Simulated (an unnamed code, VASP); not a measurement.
K3Zr2S in VASP and in the unnamed code

```xyz
6
Lattice="4.1540 0.0000 0.0000 -2.0770 3.5974 0.0000 0.0000 0.0000 10.1679" Properties=species:S:1:pos:R:3 pbc="T T T"
K     0.0000    2.3983    1.6869
K     2.0770    1.1991    8.4810
K     0.0000    0.0000    5.0840
Zr    0.0000    2.3983    6.6701
Zr    2.0770    1.1991    3.4978
S     0.0000    0.0000    0.0000
```

Change from the starting cell: species swapped into the CaSm2S3 type (P-3m1, No. 164).

Alike in both runs: task relaxation of cell and atoms; functional PBE; k mesh 6 × 6 × 2; occupations gaussian, width 0.1 eV; no spin polarisation.

|  | VASP | unnamed code |
| --- | --- | --- |
| version | VASP 6.6.1 | unnamed code |
| potentials or method | VASP PAW PBE potentials, release 64 (K_sv, Zr_sv, S), cutoff 600 eV | scalar-relativistic, plane waves, PAW |
| valence electrons in the cell | 57 | 57 |

```csv
,VASP,unnamed code,unnamed code less VASP
"gap on the k mesh at the Fermi level, each at its own relaxed structure (eV)",none,none,-
relaxed volume (Å³/atom),34.60,34.60,+0.003
relaxed length of the cell vector where the two differ most in proportion (Å),8.518,8.613,+0.0948
```

A gap of «none» marks a metal or a gap that the smearing closes.

Noted on VASP's run: the volume moved by over 15 %.

Time and hardware:

- unnamed code: 67 s of wall time on 1 thread of an Arm Neoverse V2, started by `dft run input.yaml --threads 1 --pin off --max-ram 2560MiB --backend cpu --events-out ev --progress --plain --runs-dir out`.

Each run was timed once on a host shared with other jobs, which can slow it. The unnamed code's time covers its whole relaxation, of 15 steps. The unnamed code was a development build.
